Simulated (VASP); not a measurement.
Input of a VASP 6.6.1 run:

The input INCAR:

```
SYSTEM = NbAgSe2O7
  PREC = Accurate
  ENCUT = 520
  EDIFF = 1E-8
  ISMEAR = -1
  SIGMA = 0.02
  LREAL = Auto
  LASPH = .TRUE.
  NELM = 60
  ALGO = Normal
  ISIF = 2
  LWAVE = .FALSE.
  LCHARG = .FALSE.
  GGA = PE
  LEFG = .TRUE.
  NBANDS = 95
```

The input KPOINTS:

```
regular mesh
0
G
  4 4 3
  0 0 0
```

File POSCAR:

```
NbAgSe2O7
1.0
    5.4065000000     -3.8960000000      0.0000000000
    5.4065000000      3.8960000000      0.0000000000
    0.0000000000      0.0000000000      7.3630000000
Nb Ag Se O
2 2 4 14
Direct
    0.0000000000      0.0000000000      0.5000000000
    0.0000000000      0.0000000000      0.0000000000
    0.5000000000      0.5000000000      0.0000000000
    0.5000000000      0.5000000000      0.5000000000
    0.5240530100      0.0533963506      0.2500000000
    0.4759469900      0.9466036494      0.7500000000
    0.0533963506      0.5240530100      0.7500000000
    0.9466036494      0.4759469900      0.2500000000
    0.3939070772      0.3152791572      0.2500000000
    0.6060929228      0.6847208428      0.7500000000
    0.3152791572      0.3939070772      0.7500000000
    0.6847208428      0.6060929228      0.2500000000
    0.6976266676      0.0398343613      0.4352599855
    0.3023733324      0.9601656387      0.9352599855
    0.0398343613      0.6976266676      0.5647400145
    0.9601656387      0.3023733324      0.0647400145
    0.3023733324      0.9601656387      0.5647400145
    0.6976266676      0.0398343613      0.0647400145
    0.9601656387      0.3023733324      0.4352599855
    0.0398343613      0.6976266676      0.9352599855
    0.9201964471      0.0798035529      0.7500000000
    0.0798035529      0.9201964471      0.2500000000
```

Potentials or basis: VASP PAW PBE potentials, release 64 (Nb_sv, Ag, Se, O).

Run with:

```bash
$ cat potpaw_PBE.64/Nb_sv/POTCAR potpaw_PBE.64/Ag/POTCAR potpaw_PBE.64/Se/POTCAR potpaw_PBE.64/O/POTCAR > POTCAR
$ mpirun -np 1 vasp_std > vasp.out
```

(1) Estimate the pressure.

(2) What does it give for the band gap on the k mesh?

(3) Estimate the largest force.

Answers

(1) 2.6 GPa.

(2) 1.55 eV.

(3) 0.268 eV/Å.

Caveat: without QUAD_EFG the Cq values of the log hold for a quadrupole moment of 1 mb, not for the nuclei.

The VASP run behind this (22 atoms in its input) needed 15 min of wall time on one MPI rank of Intel Xeon Platinum 8259CL (Skylake/Cascade Lake). The host was shared, so the time is rough.
